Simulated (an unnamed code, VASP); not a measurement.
## Two plane-wave programs on IrO2

```xyz
6
Lattice="4.5582 0.0000 0.0000 0.0000 4.5582 0.0000 0.0000 0.0000 3.1874" Properties=species:S:1:pos:R:3 pbc="T T T"
Ir    0.0000    0.0000    0.0000
Ir    2.2791    2.2791    1.5937
O     1.4047    1.4047    0.0000
O     0.8744    3.6838    1.5937
O     3.1535    3.1535    0.0000
O     3.6838    0.8744    1.5937
```

Change from the starting cell: volume scaled by 1.04, ions relaxed.

Alike in both runs: functional PBE; k mesh 10 × 10 × 15; occupations fermi-dirac, width 0.05 eV; collinear spin.

The unnamed code relaxed the structure, and its values are those at the end. VASP's run is a single point on that final structure, the one shown.

|  | VASP | unnamed code |
| --- | --- | --- |
| version | VASP 6.6.1 | unnamed code |
| potentials or method | VASP PAW PBE potentials, release 64 (Ir, O) | plane-wave PAW, scalar-relativistic |
| plane-wave cutoff (eV) | 600 | 420 |
| valence electrons in the cell | 42 | 58 |

|  | VASP | unnamed code | unnamed code less VASP |
| --- | --- | --- | --- |
| pressure (GPa) | -1.9 | -3.8 | -1.92 |
| rms of the force components (eV/Å) | 0.007 | 0.010 | +0.0029 |
| net moment per atom (μB) | 0.00 | 0.00 | 0.000 |

VASP's potentials hold 42 valence electrons a cell and the unnamed code's 58, so a difference there can come from the potentials and not from the codes. The unnamed code's warnings: seeded moment not kept, stress scf threshold loose.

Spin-orbit coupling is off throughout.

Run times:

|  | unnamed code | VASP |
| --- | --- | --- |
| wall time | 46 s | not given |
| run on | 1 thread | 4 cores (one MPI rank each) |
| processor | Intel Xeon 6975P-C (Granite Rapids) | virtual AMD Turin |
| launch command | `dft run input.yaml --threads 1 --pin off --max-ram 3072MiB --backend cpu --events-out ev --progress --plain --runs-dir out` | `mpirun -np 4 vasp_std > vasp.out` |

Each time is that of a single run on a host shared with other jobs, which can slow it. The unnamed code's time covers its whole relaxation, of 2 steps. The unnamed code was a development build.
